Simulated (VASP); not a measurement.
# La (Im-3m) in VASP: further runs

The runs below take La through relaxation of cell and atoms, single point, with PBEsol.

Program: VASP 6.6.1. These are calculated values, not measurements. Logs are shortened: lines on timing, memory, paths and dates and some standing lists are left out, and cuts for length are marked.

## Step 1: The cell of the first run

It takes space group Im-3m (No. 229, cubic). Conventional cell: a = 4.089 Å, b = 4.089 Å, c = 4.089 Å, α = 90.00°, β = 90.00°, γ = 90.00°. Within 4.7 Å of La (site symmetry m-3m) lie 14 La at 3.54 to 4.09 Å.

This isn't the form of La at room conditions, which is double hcp.

## Step 2: Relaxation of cell and atoms, PBEsol

INCAR

```
ALGO = Normal
EDIFF = 1E-7
EDIFFG = -0.005
ENCUT = 500
GGA = PS
GGA_COMPAT = F
IBRION = 2
ISIF = 3
ISMEAR = -1
LASPH = T
LCHARG = F
LMAXMIX = 6
LREAL = F
LWAVE = F
NELM = 200
NELMIN = 4
NSW = 60
PREC = Accurate
SIGMA = 0.08
```

KPOINTS

```
k-points
0
Gamma
  15 15 15
```

POSCAR

```
La
1.0
   -2.0447017656      2.0447017656      2.0447017656
    2.0447017656     -2.0447017656      2.0447017656
    2.0447017656      2.0447017656     -2.0447017656
La
1
Direct
    0.0000000000      0.0000000000      0.0000000000
```

Potentials or basis: VASP PAW PBE potentials, release 64 (La).

Run with:

```
$ cat potpaw_PBE.64/La/POTCAR > POTCAR
$ mpirun -np 1 vasp_std > vasp.out
```

OUTCAR:

```text
EDIFF = 1E-7
   EDIFFG = -0.005
   ENCUT = 500
   GGA = PS
   IBRION = 2
   ISIF = 3
   ISMEAR = -1
   LASPH = T
   LREAL = F
   NELM = 200
   NELMIN = 4
   NSW = 60
   PREC = Accurate

 ion  position               nearest neighbor table
   1  0.000  0.000  0.000-

  LATTYP: Found a body centered cubic cell.
 ALAT       =     4.0894035312

  Lattice vectors:

 A1 = (  -2.0447017656,   2.0447017656,   2.0447017656)
 A2 = (   2.0447017656,  -2.0447017656,   2.0447017656)
 A3 = (   2.0447017656,   2.0447017656,  -2.0447017656)

Analysis of symmetry for initial positions (statically):
=====================================================================
 Subroutine PRICEL returns:
 Original cell was already a primitive cell.

 Routine SETGRP: Setting up the symmetry group for a
 body centered cubic supercell.

 Subroutine GETGRP returns: Found 48 space group operations
 (whereof 48 operations were pure point group operations)
 out of a pool of 48 trial point group operations.

The static configuration has the point symmetry O_h .

Analysis of symmetry for dynamics (positions and initial velocities):
=====================================================================
 Subroutine PRICEL returns:
 Original cell was already a primitive cell.

 Routine SETGRP: Setting up the symmetry group for a
 body centered cubic supercell.

 Subroutine GETGRP returns: Found 48 space group operations
 (whereof 48 operations were pure point group operations)
 out of a pool of 48 trial point group operations.

The dynamic configuration has the point symmetry O_h .

 Subroutine INISYM returns: Found 48 space group operations
 (whereof 48 operations are pure point group operations),
 and found     1 'primitive' translations

----------------------------------------------------------------------------------------

                                     Primitive cell

  volume of cell :      34.1940

  direct lattice vectors                    reciprocal lattice vectors
    -2.044701766  2.044701766  2.044701766     0.000000000  0.244534439  0.244534439
     2.044701766 -2.044701766  2.044701766     0.244534439  0.000000000  0.244534439
     2.044701766  2.044701766 -2.044701766     0.244534439  0.244534439  0.000000000

  length of vectors
     3.541527344  3.541527344  3.541527344     0.345823921  0.345823921  0.345823921

  position of ions in fractional coordinates (direct lattice)
     0.000000000  0.000000000  0.000000000

  ion indices of the primitive-cell ions
   primitive index   ion index
                 1           1

----------------------------------------------------------------------------------------

 KPOINTS: k-points

Automatic generation of k-mesh.
 Grid dimensions read from file:
 generate k-points for:   15   15   15

 Generating k-lattice:

  Cartesian coordinates                     Fractional coordinates (reciprocal lattice)
     0.000000000  0.016302296  0.016302296     0.066666667  0.000000000  0.000000000
     0.016302296  0.000000000  0.016302296     0.000000000  0.066666667  0.000000000
     0.016302296  0.016302296  0.000000000     0.000000000  0.000000000  0.066666667

  Length of vectors
     0.023054928  0.023054928  0.023054928

  Shift w.r.t. Gamma in fractional coordinates (k-lattice)
     0.000000000  0.000000000  0.000000000

 Subroutine IBZKPT returns following result:
 ===========================================

 Found    120 irreducible k-points:

 Following reciprocal coordinates:
            Coordinates               Weight
  0.000000  0.000000  0.000000      1.000000
  0.066667  0.000000  0.000000     12.000000
  0.133333  0.000000  0.000000     12.000000
  0.200000  0.000000  0.000000     12.000000
  0.266667  0.000000  0.000000     12.000000
  0.333333  0.000000  0.000000     12.000000
[... 16 lines left out ...]
  0.333333  0.200000  0.000000     48.000000
  0.400000  0.200000  0.000000     24.000000
 [... further k-points ...]
   k-points           NKPTS =    120   k-points in BZ     NKDIM =    120   number of bands    NBANDS=      9
   number of dos      NEDOS =    301   number of ions     NIONS =      1
   total plane-waves  NPLWV =  21952
   dimension x,y,z NGX =    28 NGY =   28 NGZ =   28
   dimension x,y,z NGXF=    56 NGYF=   56 NGZF=   56
   ions per type =               1
   NGX,Y,Z   is equivalent  to a cutoff of  13.14, 13.14, 13.14 a.u.
   NGXF,Y,Z  is equivalent  to a cutoff of  26.29, 26.29, 26.29 a.u.
 SYSTEM =  unknown system
   PREC   = accura    normal or accurate (medium, high low for compatibility)
   ISTART =      0    job   : 0-new  1-cont  2-samecut
   ICHARG =      2    charge: 1-file 2-atom 10-const
   ISPIN  =      1    spin polarized calculation?
   LNONCOLLINEAR =      F non collinear calculations
   LSORBIT =      F    spin-orbit coupling
   LASPH  =      T    aspherical Exc in radial PAW
   ENCUT  =  500.0 eV  36.75 Ry    6.06 a.u.   6.46  6.46  6.46*2*pi/ulx,y,z
   NELM   =    200;   NELMIN=  4; NELMDL= -5     # of ELM steps
   EDIFF  = 0.1E-06   stopping-criterion for ELM
   LREAL  =      F    real-space projection
   EDIFFG = -.5E-02   stopping-criterion for IOM
   NSW    =     60    number of steps for IOM
   IBRION =      2    ionic relax: 0-MD 1-quasi-New 2-CG
   NFREE  =      1    steps in history (QN), initial steepest desc. (CG)
   ISIF   =      3    stress and relaxation
   ISYM   =      2    0-nonsym 1-usesym 2-fastsym
   POTIM  = 0.5000    time-step for ionic-motion
   TEBEG  =    0.0;   TEEND  =   0.0 temperature during run
   PSTRESS=    0.0 pullay stress
   NELECT =      11.0000    total number of electrons
   NUPDOWN=      -1.0000    fix difference up-down
   EMIN   =  10.00;   EMAX   =-10.00  energy-range for DOS
   EFERMI =   0.00;   METHOD = LEGACY
   ISMEAR =    -1;   SIGMA  =   0.08  broadening in eV -4-tet -1-fermi 0-gaus
   EFERMI_NEDOS =   21; number of points for ismear=-14 and -15
   IALGO  =     38    algorithm
   IMIX   =      4    mixing-type and parameters
     AMIX     =   0.40;   BMIX     =  1.00
     AMIX_MAG =   1.60;   BMIX_MAG =  1.00
  volume/ion in A,a.u.               =      34.19       230.75
  Fermi-wavevector in a.u.,A,eV,Ry     =   1.121732  2.119766 17.119974  1.258283
  Thomas-Fermi vector in A             =   2.258387
   LORBIT       =      0    0 simple, 1 ext, 2 COOP (PROOUT), +10 PAW based schemes
   GGA     = PS    functional components
   LHFCALC =     F    Hartree Fock is set to
   AEXX    =    0.0000 exact exchange contribution
   IVDW    =     0    specifies the selected vdW correction
   LEPSILON=     F    determine dielectric tensor
   LRPA    =     F    only Hartree local field effects (RPA)
 conjugate gradient relaxation of ions
 non-spin polarized calculation
  energy-cutoff  :      500.00
  volume of cell :       34.19
 maximum number of plane-waves:       903
 NGX is ok and might be reduce to    28

--------------------------------------- Ionic step        1  -------------------------------------------

 number of electron      10.9999998 magnetization

 Free energy of the ion-electron system (eV)
  ---------------------------------------------------
  ext. energy  EPLUGINS =         0.00000000
  ---------------------------------------------------
  free energy    TOTEN  =        -5.23592802 eV

  energy without entropy =       -5.18041594  energy(sigma->0) =       -5.20817198

 E-fermi :   8.5131     XC(G=0): -10.0270

 val. band max:        8.5087908188   @ k =  -0.4667  -0.4667   0.0667
 cond. band min:       8.5145467471   @ k =   0.2000   0.2000   0.0667
 fundamental gap:      0.0057559283
 Fermi energy:         8.5131293882

 k-point     1 :       0.0000    0.0000    0.0000
  band No.  band energies     occupation
      1     -24.2258      2.00000
      2      -6.9597      2.00000
      3      -6.9597      2.00000
      4      -6.9597      2.00000
      5       5.3634      2.00000
      6      10.0847      0.00000
      7      10.0848      0.00000
      8      10.0859      0.00000
      9      10.1780      0.00000

 k-point     2 :       0.0667    0.0000    0.0000
  band No.  band energies     occupation
      1     -24.2138      2.00000
      2      -7.0488      2.00000
      3      -6.9851      2.00000
      4      -6.9610      2.00000
      5       5.5240      2.00000
      6       9.8095      0.00000
      7       9.8156      0.00000
      8      10.1531      0.00000
      9      10.1722      0.00000
[... 321 lines left out ...]
 POSITION                                       TOTAL-FORCE (eV/Angst)
 -----------------------------------------------------------------------------------
      2.05608      2.05608      2.05608         0.000000      0.000000      0.000000
 -----------------------------------------------------------------------------------
    total drift:                                0.000000     -0.000000      0.000000

  FREE ENERGIE OF THE ION-ELECTRON SYSTEM (eV)
  ---------------------------------------------------
  free  energy   TOTEN  =        -5.2369786911 eV

  energy  without entropy=       -5.1806840031  energy(sigma->0) =       -5.20883135

--------------------------------------- Ionic step        3  -------------------------------------------

 number of electron      10.9999998 magnetization

 Free energy of the ion-electron system (eV)
  ---------------------------------------------------
  ext. energy  EPLUGINS =         0.00000000
  ---------------------------------------------------
  free energy    TOTEN  =        -5.23698892 eV

  energy without entropy =       -5.18060417  energy(sigma->0) =       -5.20879655

 E-fermi :   8.3318     XC(G=0):  -9.9491

 val. band max:        8.3273850597   @ k =   0.2000   0.2000   0.0667
 cond. band min:       8.3361100440   @ k =  -0.4667  -0.4667   0.0667
 fundamental gap:      0.0087249843
 Fermi energy:         8.3318237286

 k-point     1 :       0.0000    0.0000    0.0000
  band No.  band energies     occupation
      1     -24.4311      2.00000
      2      -7.2115      2.00000
      3      -7.2115      2.00000
      4      -7.2115      2.00000
      5       5.1557      2.00000
      6       9.8814      0.00000
      7       9.8814      0.00000
      8       9.8814      0.00000
      9       9.9713      0.00000

 k-point     2 :       0.0667    0.0000    0.0000
  band No.  band energies     occupation
      1     -24.4199      2.00000
      2      -7.2957      2.00000
      3      -7.2356      2.00000
      4      -7.2127      2.00000
      5       5.3121      2.00000
      6       9.6136      0.00000
      7       9.6197      0.00000
      8       9.9469      0.00000
      9       9.9642      0.00000
[... 286 lines left out ...]
 POSITION                                       TOTAL-FORCE (eV/Angst)
 -----------------------------------------------------------------------------------
      0.00000      0.00000      0.00000        -0.000000     -0.000000     -0.000000
 -----------------------------------------------------------------------------------
    total drift:                               -0.000000      0.000000      0.000000

  FREE ENERGIE OF THE ION-ELECTRON SYSTEM (eV)
  ---------------------------------------------------
  free  energy   TOTEN  =        -5.2369889172 eV

  energy  without entropy=       -5.1806041749  energy(sigma->0) =       -5.20879655

 reached required accuracy - stopping structural energy minimisation
```

It took 1.8 min on 1 thread of Intel Xeon 8481C, shared host; peak memory 0.21 GiB.

What came out:

- Free energy: -5.2370 eV
- Relaxed volume: 34.83 Å³/atom
- Relaxed cell: a = 3.563 Å, b = 3.563 Å, c = 3.563 Å, α = 109.47°, β = 109.47°, γ = 109.47°
- Space group after relaxing (to 0.1 Å): Im-3m (No. 229)
- Energy gained by relaxing: 1.1 meV/atom
- Ionic steps: 3
- Pressure after relaxing: 0.0 GPa
- Band gap on the k mesh: zero (an odd number of electrons rules out a gap without spin polarisation)

Step by step:
```tsv
step	energy change (eV)	largest force (eV/Å)	pressure (GPa)	volume (Å³)
1	0.0000	0.0000	0.54	34.19
2	-0.0011	0.0000	0.05	34.77
3	-0.0011	0.0000	0.00	34.83
```

Final structure:
```
La
1.0
    -2.05735    2.05735    2.05735
     2.05735   -2.05735    2.05735
     2.05735    2.05735   -2.05735
La
1
Direct
  0.00000 0.00000 0.00000
```

Caveat: the PAW data sets were made with another functional, which shifts forces and pressure a little; spin-orbit coupling is left out, which moves the levels of the heavy elements.

## Step 3: Single point, PBEsol (24.08 Å³/atom)

This run uses another cell than the first one, of 24.08 Å³/atom.

INCAR

```
ALGO = Normal
EDIFF = 1E-6
ENCUT = 500
GGA = PS
GGA_COMPAT = F
ISIF = 2
ISMEAR = -1
LASPH = T
LCHARG = F
LMAXMIX = 6
LREAL = F
LWAVE = F
NBANDS = 12
NELM = 200
PREC = Accurate
SIGMA = 0.08
```

KPOINTS is that of step 2.

POSCAR

```
La
1.0
   -1.8190862981      1.8190862981      1.8190862981
    1.8190862981     -1.8190862981      1.8190862981
    1.8190862981      1.8190862981     -1.8190862981
La
1
Direct
    0.0000000000      0.0000000000      0.0000000000
```

Potentials or basis: VASP PAW PBE potentials, release 64 (La).

Run with:

```
$ cat potpaw_PBE.64/La/POTCAR > POTCAR
$ mpirun -np 1 vasp_std > vasp.out
```

OUTCAR:

```text
EDIFF = 1E-6
   ENCUT = 500
   GGA = PS
   ISIF = 2
   ISMEAR = -1
   LASPH = T
   LREAL = F
   NELM = 200
   PREC = Accurate

 ion  position               nearest neighbor table
   1  0.000  0.000  0.000-

  LATTYP: Found a body centered cubic cell.
 ALAT       =     3.6381725962

  Lattice vectors:

 A1 = (  -1.8190862981,   1.8190862981,   1.8190862981)
 A2 = (   1.8190862981,  -1.8190862981,   1.8190862981)
[... 537 lines left out ...]
     11      16.1135      0.00000
     12      16.1739      0.00000

 [... further k-points ...]

------------------------ aborting loop because EDIFF is reached ----------------------------------------

  FORCE on cell =-STRESS in cart. coord.  units (eV):
  Direction    XX          YY          ZZ          XY          YZ          ZX
  --------------------------------------------------------------------------------------
  -------------------------------------------------------------------------------------
  Total        2.5700824      2.5700824      2.5700824     -0.0000000      0.0000000     -0.0000000
  in kB      171.0163895    171.0163895    171.0163895     -0.0000000      0.0000000     -0.0000000
  external PRESSURE =     171.0163895 kB  Pullay stress =       0.0000000 kB

 VOLUME and BASIS-vectors are now :
 -----------------------------------------------------------------------------
  energy-cutoff  :      500.00
  volume of cell :       24.08
      direct lattice vectors                 reciprocal lattice vectors
    -1.819086298  1.819086298  1.819086298     0.000000000  0.274863265  0.274863265
     1.819086298 -1.819086298  1.819086298     0.274863265  0.000000000  0.274863265
     1.819086298  1.819086298 -1.819086298     0.274863265  0.274863265  0.000000000

 POSITION                                       TOTAL-FORCE (eV/Angst)
 -----------------------------------------------------------------------------------
      0.00000      0.00000      0.00000        -0.000000     -0.000000      0.000000
 -----------------------------------------------------------------------------------
    total drift:                                0.000000      0.000000     -0.000000

  FREE ENERGIE OF THE ION-ELECTRON SYSTEM (eV)
  ---------------------------------------------------
  free  energy   TOTEN  =        -4.7924756001 eV

  energy  without entropy=       -4.7496646631  energy(sigma->0) =       -4.77107013
```

stdout:

```text
POSCAR found type information on POSCAR La
 POSCAR found :  1 types and       1 ions
 scaLAPACK will be used
 -----------------------------------------------------------------------------
|                                                                             |
|                                                                             |
|     You enforced a specific xc type in the INCAR file but a different       |
|     I HOPE YOU KNOW WHAT YOU ARE DOING!                                     |
|                                                                             |
 -----------------------------------------------------------------------------

 LDA part: xc-table for (Slater+PW92), standard interpolation
 POSCAR, INCAR and KPOINTS ok, starting setup
 FFT: planning ... GRIDC
 FFT: planning ... GRID_SOFT
 FFT: planning ... GRID
 WAVECAR not read
 entering main loop
```

It took 23 s on 1 thread of Intel Xeon 8481C, shared host; peak memory 0.18 GiB.

Results:

```yaml
Free_energy: -4.7925 eV
Pressure: 17.1 GPa
Band_gap_on_the_k_mesh: zero (an odd number of electrons rules out a gap without spin polarisation)
```

Levels at points of the mesh, in eV from the Fermi level:
```csv
k point,band 2,band 3,band 4,band 5,band 6,band 7,band 8,band 9,band 10,band 11
"(0.00, 0.00, 0.00)",-13.95,-13.95,-13.95,-1.95,1.91,1.91,1.91,1.96,1.96,1.96
```

Caveat: the cell stands under pressure; the PAW data sets were made with another functional, which shifts forces and pressure a little; spin-orbit coupling is left out, which moves the levels of the heavy elements.
